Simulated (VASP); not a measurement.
Here is a VASP 6.6.1 calculation.

INCAR

```
  PREC = Accurate
  ENCUT = 500
  EDIFF = 1E-6
  ISMEAR = 0
  SIGMA = 0.02
  LREAL = F
  LASPH = T
  NELM = 120
  ALGO = Normal
  ISIF = 2
  LWAVE = F
  LCHARG = F
  GGA = PE
  NBANDS = 16
  GGA_COMPAT = F
```

Contents of KPOINTS:

```
regular mesh
0
Gamma
  10 10 10
```

The input POSCAR:

```
ZnS
1.0
    0.0000000000      2.7216778066      2.7216778066
    2.7216778066      0.0000000000      2.7216778066
    2.7216778066      2.7216778066      0.0000000000
Zn S
1 1
Direct
    0.0000000000      0.0000000000      0.0000000000
    0.2500000000      0.2500000000      0.2500000000
```

Potentials or basis: VASP PAW PBE potentials, release 64 (Zn, S).

Run with:

```console
$ cat potpaw_PBE.64/Zn/POTCAR potpaw_PBE.64/S/POTCAR > POTCAR
$ mpirun -np 1 vasp_std > vasp.out
```

Estimate the pressure.

0.1 GPa.

What does it give for the band gap on the k mesh?

2.02 eV.

Time and hardware: the PBE single point behind this (2 atoms in its input) took 14 s (wall time) on one MPI rank of Intel Xeon 8481C. The host was shared with other jobs.
